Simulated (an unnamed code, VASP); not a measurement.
CaMg: VASP beside the unnamed code

Contents of INCAR:

```
SYSTEM = CaMg
  ALGO = Normal
  EDIFF = 1E-7
  ENCUT = 520
  ISIF = 2
  ISMEAR = 0
  LASPH = .TRUE.
  LCHARG = .FALSE.
  LREAL = .FALSE.
  LWAVE = .FALSE.
  NBANDS = 13
  NELM = 80
  PREC = Accurate
  SIGMA = 0.15
```

The input KPOINTS:

```
k-points
0
G
  15 15 8
  0 0 0
```

File POSCAR:

```
CaMg
1.0
    3.5580749875      0.0000000000      0.0000000000
   -1.7790374937      3.0813833277      0.0000000000
    0.0000000000      0.0000000000      5.4536290600
Ca Mg
1 1
Direct
    0.0000000000      0.0000000000      0.5000000000
    0.6666666667      0.3333333333      0.0000000000
```

Input for the unnamed code:

```yaml
crystal:
  lattice:
    - [3.5580749875, 0.0, 0.0]
    - [-1.7790374937, 3.0813833277, 0.0]
    - [0.0, 0.0, 5.45362906]
  atoms:
    - { symbol: Ca, position: [0.0, 0.0, 0.5] }
    - { symbol: Mg, position: [0.6666666667, 0.3333333333, 0.0] }
basis:
  ecutwfc: 420
kpoints:
  mp_grid: { grid: [15, 15, 8] }
hamiltonian:
  xc: lda
scf:
  occupations: { method: gaussian, width: 0.15 }
output:
  forces: true
  stress: true
  eigenvalues: true
```

Change from the starting cell: strain -0.030 along x and y, -0.030 along z, atoms carried along.

Alike in both runs: task single point; functional LDA; k mesh 15 × 15 × 8; occupations gaussian, width 0.15 eV; no spin polarisation.

```csv
,VASP,unnamed code
version,VASP 6.6.1,unnamed code
potentials or method,"VASP PAW LDA potentials, release 64 (Ca_sv, Mg)","scalar-relativistic, plane waves, PAW"
plane-wave cutoff (eV),520,420
valence electrons in the cell,12,20
```

The unnamed code gave:

* gap on the k mesh at the Fermi level (eV): none
* pressure (GPa): 0.2
* traceless stress, the component that is largest in VASP (GPa): -0.10

Task: Which values does VASP return?

Result: gap on the k mesh at the Fermi level (eV): none; pressure (GPa): 0.1; traceless stress, the component that is largest in VASP (GPa): -0.16.

LDA's correlation is that of Perdew and Zunger in VASP and of Perdew and Wang (1992) in the unnamed code. A gap of «none» marks a metal or a gap that the smearing closes. VASP's potentials hold 12 valence electrons a cell and the unnamed code's 20, so a difference there can come from the potentials and not from the codes.
